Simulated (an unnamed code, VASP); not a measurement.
**Two plane-wave programs on SiO2**

```xyz
6
Lattice="4.3195 0.0000 0.0000 0.0000 4.3195 0.0000 0.0000 0.0000 4.3195" Properties=species:S:1:pos:R:3 pbc="T T T"
Si    0.0000    0.0000    0.0000
Si    2.1597    2.1597    2.1597
O     1.0799    1.0799    1.0799
O     1.0799    3.2396    3.2396
O     3.2396    3.2396    1.0799
O     3.2396    1.0799    3.2396
```

Alike in both runs: task relaxation of cell and atoms; functional PBE; k mesh 4 × 4 × 4; occupations gaussian, width 0.1 eV; no spin polarisation.

```csv
,VASP,unnamed code
version,VASP 6.6.1,unnamed code
potentials or method,"VASP PAW PBE potentials, release 64 (Si, O), cutoff 600 eV","scalar-relativistic, plane waves, PAW"
valence electrons in the cell,32,32
```

|  | VASP | unnamed code | unnamed code less VASP |
| --- | --- | --- | --- |
| gap on the k mesh at the Fermi level, each at its own relaxed structure (eV) | 4.52 | 4.52 | -0.003 |
| relaxed volume (Å³/atom) | 9.20 | 9.20 | -0.001 |
| relaxed length of the cell vector where the two differ most in proportion (Å) | 3.808 | 3.808 | -0.0001 |

Noted on VASP's run: the volume moved by over 15 %.

How long it took:

- unnamed code: 9.2 s of wall time on 1 thread of an Arm Neoverse V1, started by `dft run input.yaml --threads 1 --pin off --max-ram 2560MiB --backend cpu --events-out ev --progress --plain --runs-dir out`.

Each time is that of a single run on a shared host, so it is rough. The unnamed code's time covers its whole relaxation, of 8 steps. The unnamed code was a development build.
